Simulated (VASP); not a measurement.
Here is a VASP 6.6.1 calculation.

Contents of INCAR:

```
SYSTEM = MoSe3
PREC = Accurate ; ENCUT = 600
EDIFF = 1E-6 ; ISMEAR = 0
SIGMA = 0.1 ; LREAL = .False.
LASPH = .True. ; NELM = 100
ALGO = Normal ; ISIF = 3
LWAVE = .False. ; LCHARG = .False.
GGA = PE ; IBRION = 2
NSW = 100 ; EDIFFG = -0.01
```

Contents of KPOINTS:

```
regular mesh
0
Gamma
  10 10 10
  0 0 0
```

The input POSCAR:

```
MoSe3
1.0
    4.9415570105      0.0000000000      0.0000000000
    0.0000000000      4.9415570105      0.0000000000
    0.0000000000      0.0000000000      4.9415570105
Mo Se
1 3
Direct
    0.0000000000      0.0000000000      0.0000000000
    0.0000000000      0.5000000000      0.0000000000
    0.0000000000      0.0000000000      0.5000000000
    0.5000000000      0.0000000000      0.0000000000
```

Potentials or basis: VASP PAW PBE potentials, release 64 (Mo_sv, Se).

Launch:

```sh
$ cat potpaw_PBE.64/Mo_sv/POTCAR potpaw_PBE.64/Se/POTCAR > POTCAR
$ mpirun -np 1 vasp_std > vasp.out
```

(1) Predict the band gap on the k mesh.

(2) Estimate the relaxed volume.

(3) Predict the relaxed cell.

(4) What does it give for the space group after relaxing (to 0.1 Å)?

Results:

(1) zero (bands 16 and 17 overlap by 1.28 eV).

(2) 30.25 Å³/atom.

(3) a = 4.946 Å, b = 4.946 Å, c = 4.946 Å, α = 90.00°, β = 90.00°, γ = 90.00°.

(4) Pm-3m (No. 221).

The PBE cell relaxation behind this (4 atoms in its input) took 1.7 min of wall time on one MPI rank of Intel Xeon 6975P-C (Granite Rapids). The host was shared with other jobs, which can slow a run.
